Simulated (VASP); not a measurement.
# F (P6/mmm) in VASP: notebook

Runs on F. Level: PBE. Tasks: single point, relaxation of cell and atoms.

Program: VASP 6.6.1. These are calculated values, not measurements. Logs are shortened: lines on timing, memory, paths and dates and some standing lists are left out, and cuts for length are marked.

## (1) The cell of the first run

Symmetry: P6/mmm, No. 191, hexagonal system. Conventional cell: a = 3.378 Å, b = 3.378 Å, c = 1.559 Å, α = 90.00°, β = 90.00°, γ = 120.00°. Within 2.2 Å of F (site symmetry 6/mmm) lie 14 F at 1.56 to 2.10 Å. Within 2.2 Å of F (site symmetry -6m2) lie 11 F at 1.56 to 2.10 Å.

## (2) Single point, PBE

INCAR

```
PREC = Accurate ; ENCUT = 600
EDIFF = 1E-6 ; ISMEAR = -1
SIGMA = 0.08 ; LREAL = False
LASPH = True ; NELM = 120
ALGO = Normal ; ISIF = 2
LWAVE = False ; LCHARG = False
GGA = PE ; NBANDS = 18
GGA_COMPAT = False
```

KPOINTS

```
Automatic mesh
0
Gamma
  11 11 15
```

POSCAR

```
F
1.0
    3.3776497855      0.0000000000      0.0000000000
   -1.6888248927      2.9251305194      0.0000000000
    0.0000000000      0.0000000000      1.5587490593
F
3
Direct
    0.0000000000      0.0000000000      0.0000000000
    0.3333333333      0.6666666667      0.5000000000
    0.6666666667      0.3333333333      0.5000000000
```

Potentials or basis: VASP PAW PBE potentials, release 64 (F).

On the command line:

```console
$ cat potpaw_PBE.64/F/POTCAR > POTCAR
$ mpirun -np 1 vasp_std > vasp.out
```

OUTCAR:

```text
PREC = Accurate
   ENCUT = 600
   EDIFF = 1E-6
   ISMEAR = -1
   LREAL = False
   LASPH = True
   NELM = 120
   ISIF = 2
   GGA = PE

 ion  position               nearest neighbor table
   1  0.000  0.000  0.000-
   2  0.333  0.667  0.500-
   3  0.667  0.333  0.500-

  LATTYP: Found a hexagonal cell.
 ALAT       =     3.3776497855
 C/A-ratio  =     0.4614892479

  Lattice vectors:

 A1 = (   3.3776497855,   0.0000000000,   0.0000000000)
 A2 = (  -1.6888248927,   2.9251305194,   0.0000000000)
 A3 = (   0.0000000000,   0.0000000000,   1.5587490593)

Analysis of symmetry for initial positions (statically):
=====================================================================
 Subroutine PRICEL returns:
 Original cell was already a primitive cell.

 Routine SETGRP: Setting up the symmetry group for a
 hexagonal supercell.

 Subroutine GETGRP returns: Found 24 space group operations
 (whereof 24 operations were pure point group operations)
 out of a pool of 24 trial point group operations.

The static configuration has the point symmetry D_6h.

Analysis of symmetry for dynamics (positions and initial velocities):
=====================================================================
 Subroutine PRICEL returns:
 Original cell was already a primitive cell.

 Routine SETGRP: Setting up the symmetry group for a
 hexagonal supercell.

 Subroutine GETGRP returns: Found 24 space group operations
 (whereof 24 operations were pure point group operations)
 out of a pool of 24 trial point group operations.

The dynamic configuration has the point symmetry D_6h.

 Subroutine INISYM returns: Found 24 space group operations
 (whereof 24 operations are pure point group operations),
 and found     1 'primitive' translations

----------------------------------------------------------------------------------------

                                     Primitive cell

  volume of cell :      15.4005

  direct lattice vectors                    reciprocal lattice vectors
     3.377649786  0.000000000  0.000000000     0.296063850  0.170932544  0.000000000
    -1.688824893  2.925130519  0.000000000     0.000000000  0.341865087  0.000000000
     0.000000000  0.000000000  1.558749059     0.000000000  0.000000000  0.641540082

  length of vectors
     3.377649786  3.377649786  1.558749059     0.341865087  0.341865087  0.641540082

  position of ions in fractional coordinates (direct lattice)
     0.000000000  0.000000000  0.000000000
     0.333333333  0.666666667  0.500000000
     0.666666667  0.333333333  0.500000000

  ion indices of the primitive-cell ions
   primitive index   ion index
                 1           1
                 2           2
                 3           3

----------------------------------------------------------------------------------------

 KPOINTS: Automatic mesh

Automatic generation of k-mesh.
 Grid dimensions read from file:
 generate k-points for:   11   11   15

 Generating k-lattice:

  Cartesian coordinates                     Fractional coordinates (reciprocal lattice)
     0.026914895  0.015539322  0.000000000     0.090909091 -0.000000000  0.000000000
     0.000000000  0.031078644  0.000000000     0.000000000  0.090909091  0.000000000
     0.000000000  0.000000000  0.042769339     0.000000000  0.000000000  0.066666667

  Length of vectors
     0.031078644  0.031078644  0.042769339

  Shift w.r.t. Gamma in fractional coordinates (k-lattice)
     0.000000000  0.000000000  0.000000000

 Subroutine IBZKPT returns following result:
 ===========================================

 Found    128 irreducible k-points:

 Following reciprocal coordinates:
            Coordinates               Weight
  0.000000  0.000000  0.000000      1.000000
  0.090909  0.000000  0.000000      6.000000
  0.181818 -0.000000  0.000000      6.000000
  0.272727  0.000000  0.000000      6.000000
  0.363636  0.000000  0.000000      6.000000
  0.454545 -0.000000  0.000000      6.000000
[... 16 lines left out ...]
  0.090909  0.090909  0.066667     12.000000
  0.181818  0.090909  0.066667     24.000000
 [... further k-points ...]
   k-points           NKPTS =    128   k-points in BZ     NKDIM =    128   number of bands    NBANDS=     18
   number of dos      NEDOS =    301   number of ions     NIONS =      3
   total plane-waves  NPLWV =   9408
   dimension x,y,z NGX =    28 NGY =   28 NGZ =   12
   dimension x,y,z NGXF=    56 NGYF=   56 NGZF=   24
   ions per type =               3
   NGX,Y,Z   is equivalent  to a cutoff of  13.78, 13.78, 12.80 a.u.
   NGXF,Y,Z  is equivalent  to a cutoff of  27.56, 27.56, 25.60 a.u.
 SYSTEM =  unknown system
   PREC   = accura    normal or accurate (medium, high low for compatibility)
   ISTART =      0    job   : 0-new  1-cont  2-samecut
   ICHARG =      2    charge: 1-file 2-atom 10-const
   ISPIN  =      1    spin polarized calculation?
   LNONCOLLINEAR =      F non collinear calculations
   LSORBIT =      F    spin-orbit coupling
   LASPH  =      T    aspherical Exc in radial PAW
   ENCUT  =  600.0 eV  44.10 Ry    6.64 a.u.   6.75  6.75  3.11*2*pi/ulx,y,z
   NELM   =    120;   NELMIN=  2; NELMDL= -5     # of ELM steps
   EDIFF  = 0.1E-05   stopping-criterion for ELM
   LREAL  =      F    real-space projection
   EDIFFG = 0.1E-04   stopping-criterion for IOM
   NSW    =      0    number of steps for IOM
   IBRION =     -1    ionic relax: 0-MD 1-quasi-New 2-CG
   NFREE  =      0    steps in history (QN), initial steepest desc. (CG)
   ISIF   =      2    stress and relaxation
   ISYM   =      2    0-nonsym 1-usesym 2-fastsym
   POTIM  = 0.5000    time-step for ionic-motion
   TEBEG  =    0.0;   TEEND  =   0.0 temperature during run
   PSTRESS=    0.0 pullay stress
   NELECT =      21.0000    total number of electrons
   NUPDOWN=      -1.0000    fix difference up-down
   EMIN   =  10.00;   EMAX   =-10.00  energy-range for DOS
   EFERMI =   0.00;   METHOD = LEGACY
   ISMEAR =    -1;   SIGMA  =   0.08  broadening in eV -4-tet -1-fermi 0-gaus
   EFERMI_NEDOS =   21; number of points for ismear=-14 and -15
   IALGO  =     38    algorithm
   IMIX   =      4    mixing-type and parameters
     AMIX     =   0.40;   BMIX     =  1.00
     AMIX_MAG =   1.60;   BMIX_MAG =  1.00
  volume/ion in A,a.u.               =       5.13        34.64
  Fermi-wavevector in a.u.,A,eV,Ry     =   1.815387  3.430584 44.839771  3.295630
  Thomas-Fermi vector in A             =   2.873019
   LORBIT       =      0    0 simple, 1 ext, 2 COOP (PROOUT), +10 PAW based schemes
   GGA     = PE    functional components
   LHFCALC =     F    Hartree Fock is set to
   AEXX    =    0.0000 exact exchange contribution
   IVDW    =     0    specifies the selected vdW correction
   LEPSILON=     F    determine dielectric tensor
   LRPA    =     F    only Hartree local field effects (RPA)
 non-spin polarized calculation
  energy-cutoff  :      600.00
  volume of cell :       15.40
 maximum number of plane-waves:       530
 NGX is ok and might be reduce to    28

 number of electron      21.0000001 magnetization

 Free energy of the ion-electron system (eV)
  ---------------------------------------------------
  ext. energy  EPLUGINS =         0.00000000
  ---------------------------------------------------
  free energy    TOTEN  =         1.71608577 eV

  energy without entropy =        1.75901126  energy(sigma->0) =        1.73754852

 E-fermi :   5.6455     XC(G=0): -14.3640

 val. band max:        5.6408054813   @ k =   0.0909   0.0909   0.4667
 cond. band min:       5.6481140182   @ k =   0.1818   0.0909   0.2000
 fundamental gap:      0.0073085369
 Fermi energy:         5.6455489449

 k-point     1 :       0.0000    0.0000    0.0000
  band No.  band energies     occupation
      1     -24.1323      2.00000
      2     -19.2386      2.00000
      3     -18.9813      2.00000
      4      -2.6843      2.00000
      5      -2.6843      2.00000
      6      -2.2534      2.00000
[... 10 lines left out ...]
     17      33.6559      0.00000
     18      45.1872      0.00000

 k-point     2 :       0.0909    0.0000    0.0000
  band No.  band energies     occupation
      1     -24.0467      2.00000
      2     -19.3224      2.00000
      3     -19.0607      2.00000
      4      -3.3401      2.00000
      5      -3.1909      2.00000
      6      -1.4927      2.00000
[... 10 lines left out ...]
     17      34.1481      0.00000
     18      43.4305      0.00000

 k-point     3 :       0.1818   -0.0000    0.0000
  band No.  band energies     occupation
      1     -23.7932      2.00000
      2     -19.5824      2.00000
      3     -19.2652      2.00000
      4      -4.0373      2.00000
      5      -3.4058      2.00000
      6      -0.4885      2.00000
[... 10 lines left out ...]
     17      34.7904      0.00000
     18      40.6343      0.00000

 k-point     4 :       0.2727    0.0000    0.0000
  band No.  band energies     occupation
      1     -23.3824      2.00000
      2     -20.0555      2.00000
      3     -19.4833      2.00000
      4      -4.5838      2.00000
      5      -3.1410      2.00000
      6       0.5419      2.00000
[... 375 lines left out ...]
      4      -4.9529      2.00000
      5      -1.2586      2.00000
      6       0.0529      2.00000
[... 10 lines left out ...]
     17      34.5015      0.00000
     18      35.8864      0.00000

 k-point    23 :       0.0909    0.0909    0.0667
  band No.  band energies     occupation
      1     -23.6741      2.00000
      2     -19.3022      2.00000
      3     -19.0384      2.00000
      4      -3.4906      2.00000
      5      -3.4259      2.00000
      6      -0.4623      2.00000
[... 10 lines left out ...]
     17      34.3420      0.00000
     18      41.6352      0.00000

 k-point    24 :       0.1818    0.0909    0.0667
  band No.  band energies     occupation
      1     -23.3432      2.00000
      2     -19.6266      2.00000
      3     -19.2909      2.00000
      4      -3.9898      2.00000
      5      -3.3899      2.00000
      6       0.4834      2.00000
[... 10 lines left out ...]
     17      34.8602      0.00000
     18      39.1791      0.00000

 [... further k-points ...]

------------------------ aborting loop because EDIFF is reached ----------------------------------------

  FORCE on cell =-STRESS in cart. coord.  units (eV):
  Direction    XX          YY          ZZ          XY          YZ          ZX
  --------------------------------------------------------------------------------------
  -------------------------------------------------------------------------------------
  Total       20.9657183     20.9657183     21.1649712      0.0000000      0.0000000      0.0000000
  in kB     2181.1435899   2181.1435900   2201.8726331      0.0000000      0.0000000      0.0000000
  external PRESSURE =    2188.0532710 kB  Pullay stress =       0.0000000 kB

 VOLUME and BASIS-vectors are now :
 -----------------------------------------------------------------------------
  energy-cutoff  :      600.00
  volume of cell :       15.40
      direct lattice vectors                 reciprocal lattice vectors
     3.377649786  0.000000000  0.000000000     0.296063850  0.170932544  0.000000000
    -1.688824893  2.925130519  0.000000000     0.000000000  0.341865087  0.000000000
     0.000000000  0.000000000  1.558749059     0.000000000  0.000000000  0.641540082

 POSITION                                       TOTAL-FORCE (eV/Angst)
 -----------------------------------------------------------------------------------
      0.00000      0.00000      0.00000        -0.000000      0.000000     -0.000000
     -0.00000      1.95009      0.77937         0.000000     -0.000000      0.000000
      1.68882      0.97504      0.77937        -0.000000      0.000000     -0.000000
 -----------------------------------------------------------------------------------
    total drift:                                0.000000      0.000000     -0.000000

  FREE ENERGIE OF THE ION-ELECTRON SYSTEM (eV)
  ---------------------------------------------------
  free  energy   TOTEN  =         1.7160857715 eV

  energy  without entropy=        1.7590112589  energy(sigma->0) =        1.73754852
```

Wall time 39 s (1 thread of Intel Xeon 8481C, shared host); peak memory 0.14 GiB.

What came out:

| Item | Value |
| --- | --- |
| Free energy | 1.7161 eV |
| Pressure | 218.8 GPa |
| Band gap on the k mesh | zero (an odd number of electrons rules out a gap without spin polarisation) |

Stress tensor (GPa, compression positive):
```
218.11   0.00   0.00
  0.00 218.11   0.00
  0.00   0.00 220.19
```

Caveat: the cell stands under pressure; an odd number of electrons without spin polarisation forces a metal; a magnetic or distorted state may lie lower.

## (3) Relaxation of cell and atoms, PBE, target pressure 220 GPa, at which the enthalpy is minimised

INCAR

```
SYSTEM = F
PREC = Accurate
ENCUT = 600
EDIFF = 1E-7
ISMEAR = -1
SIGMA = 0.08
LREAL = .FALSE.
LASPH = .TRUE.
NELM = 120
ALGO = Normal
ISIF = 3
LWAVE = .FALSE.
LCHARG = .FALSE.
GGA = PE
IBRION = 2
NSW = 60
EDIFFG = -0.005
PSTRESS = 2200.0
GGA_COMPAT = .FALSE.
NELMIN = 4
```

KPOINTS

```
regular mesh
0
G
  22 22 20
  0 0 0
```

POSCAR

```
F
1.0
    1.8440160504      0.0000000000      0.0000000000
   -0.9220080252      1.5969647447      0.0000000000
    0.0000000000      0.0000000000      1.7333750874
F
1
Direct
    0.0000000000      0.0000000000      0.0000000000
```

Potentials or basis: VASP PAW PBE potentials, release 64 (F).

On the command line:

```console
$ cat potpaw_PBE.64/F/POTCAR > POTCAR
$ mpirun -np 1 vasp_std > vasp.out
```

OUTCAR:

```text
SYSTEM = F
   PREC = Accurate
   ENCUT = 600
   EDIFF = 1E-7
   ISMEAR = -1
   LREAL = .FALSE.
   LASPH = .TRUE.
   NELM = 120
   ISIF = 3
   GGA = PE
   IBRION = 2
   NSW = 60
   EDIFFG = -0.005
   PSTRESS = 2200.0
   NELMIN = 4

 ion  position               nearest neighbor table
   1  0.000  0.000  0.000-

  LATTYP: Found a hexagonal cell.
 ALAT       =     1.8440160504
 C/A-ratio  =     0.9400000000

  Lattice vectors:

 A1 = (   1.8440160504,   0.0000000000,   0.0000000000)
 A2 = (  -0.9220080252,   1.5969647447,   0.0000000000)
 A3 = (   0.0000000000,   0.0000000000,   1.7333750874)

Analysis of symmetry for initial positions (statically):
=====================================================================
[... 437 lines left out ...]

  energy without entropy =        0.51532468  energy(sigma->0) =        0.51071235

 E-fermi :   5.8609     XC(G=0): -14.1390

 val. band max:        5.8471203003   @ k =   0.0000   0.0000   0.2500
 cond. band min:       5.8708482752   @ k =   0.5000  -0.0000   0.5000
 fundamental gap:      0.0237279749
 Fermi energy:         5.8608507864

 k-point     1 :       0.0000    0.0000    0.0000
  band No.  band energies     occupation
      1     -24.1974      2.00000
      2       4.5953      2.00000
      3       4.5953      2.00000
      4       9.7129      0.00000
      5      25.0440      0.00000
      6      44.1352      0.00000
      7      44.1352      0.00000
[... 221 lines left out ...]
 k-point    24 :       0.1364    0.0909    0.0000
  band No.  band energies     occupation
      1     -23.0703      2.00000
      2       1.2578      2.00000
      3       3.7003      2.00000
      4       9.9432      0.00000
      5      27.7040      0.00000
      6      35.6205      0.00000
      7      47.2852      0.00000

 [... further k-points ...]

------------------------ aborting loop because EDIFF is reached ----------------------------------------

  FORCE on cell =-STRESS in cart. coord.  units (eV):
  Direction    XX          YY          ZZ          XY          YZ          ZX
  --------------------------------------------------------------------------------------
  -------------------------------------------------------------------------------------
  Total        7.2144190      7.2144190      7.2122958      0.0000000      0.0000000     -0.0000000
  in kB     2200.3410656   2200.3410660   2199.6934911      0.0000000      0.0000000     -0.0000000
  external PRESSURE =       0.1252076 kB  Pullay stress =    2200.0000000 kB
[... 20 lines left out ...]
  energy  without entropy=        0.5153246797  energy(sigma->0) =        0.51071235

  enthalpy is  TOTEN    =         7.7194007654 eV   P V=        7.2133007535

 reached required accuracy - stopping structural energy minimisation
```

OSZICAR:

```text
N       E                     dE             d eps       ncg     rms          rms(c)
DAV:   1     0.125128583615E+02    0.12513E+02   -0.48990E+03  8855   0.107E+03
DAV:   2     0.946360931313E+00   -0.11566E+02   -0.11059E+02  9730   0.135E+02
DAV:   3     0.928156955264E+00   -0.18204E-01   -0.18197E-01 11277   0.634E+00
[... 75 lines left out ...]
DAV:   1     0.505985965287E+00    0.10879E-01   -0.35129E-03  9632   0.765E-01    0.834E-02
DAV:   2     0.506084499560E+00    0.98534E-04   -0.19737E-04  9212   0.164E-01    0.316E-02
DAV:   3     0.506099309320E+00    0.14810E-04   -0.56958E-05  9786   0.876E-02    0.386E-03
DAV:   4     0.506099916857E+00    0.60754E-06   -0.91122E-07  9996   0.141E-02    0.670E-04
DAV:   5     0.506100011946E+00    0.95089E-07   -0.22222E-08  5117   0.178E-03
   8 F= 0.77194008E+01 E0= 0.77240131E+01  d E =-.471581E-01
```

Run time: 1.9 min. Hardware: 1 thread of Intel Xeon 8481C, shared host; peak memory 0.12 GiB.

What came out:

```
Free energy                                                : 0.5061 eV
Relaxed volume                                             : 5.25 Å³/atom
Relaxed cell                                               : a = 1.973 Å, b = 1.973 Å, c = 1.558 Å, α = 90.00°, β = 90.00°, γ = 120.00°
Space group after relaxing (to 0.1 Å)                      : P6/mmm (No. 191)
Energy change on relaxing (the run minimises the enthalpy) : -520.3 meV/atom
Ionic steps                                                : 8
Pressure after relaxing                                    : 220.0 GPa
Band gap on the k mesh                                     : zero (an odd number of electrons rules out a gap without spin polarisation)
```

The path:
| step | energy change (eV) | largest force (eV/Å) | pressure (GPa) | volume (Å³) |
| --- | --- | --- | --- | --- |
| 1 | 0.0000 | 0.0000 | 244.56 | 5.10 |
| 2 | -0.9768 | 0.0000 | 157.62 | 5.67 |
| 3 | -0.9162 | 0.0000 | 162.37 | 5.62 |
| 4 | -0.8953 | 0.0000 | 177.86 | 5.56 |
| 5 | -0.9044 | 0.0000 | 176.12 | 5.57 |
| 6 | -0.6887 | 0.0000 | 200.79 | 5.38 |
| 7 | -0.5313 | 0.0000 | 218.76 | 5.26 |
| 8 | -0.5203 | 0.0000 | 220.01 | 5.25 |

Final structure:
```yaml
crystal:
  lattice:
    - [1.97341, 0.00000, 0.00000]
    - [-0.98670, 1.70902, 0.00000]
    - [0.00000, 0.00000, 1.55761]
  atoms:
    - { symbol: F, position: [0.00000, 0.00000, 0.00000] }
```

Levels at points of the mesh, in eV from the Fermi level:
| k point | band 1 | band 2 | band 3 | band 4 | band 5 | band 6 | band 7 |
| --- | --- | --- | --- | --- | --- | --- | --- |
| (0.00, 0.00, 0.00) | -30.06 | -1.27 | -1.27 | 3.85 | 19.18 | 38.27 | 38.27 |
| (0.50, 0.00, 0.00) | -25.89 | -11.21 | -3.22 | 4.54 | 21.39 | 28.83 | 46.86 |
| (0.00, 0.00, 0.50) | -22.17 | -13.21 | 1.41 | 1.41 | 26.96 | 32.66 | 47.64 |
| (0.50, 0.00, 0.50) | -18.74 | -10.46 | -5.50 | 0.01 | 18.22 | 34.40 | 36.05 |

Caveat: the cell is relaxed towards a set pressure, so the run minimises the enthalpy, not the energy; an odd number of electrons without spin polarisation forces a metal; a magnetic or distorted state may lie lower.

The gap in the log of VASP goes by the Fermi energy; the results here count the filled bands.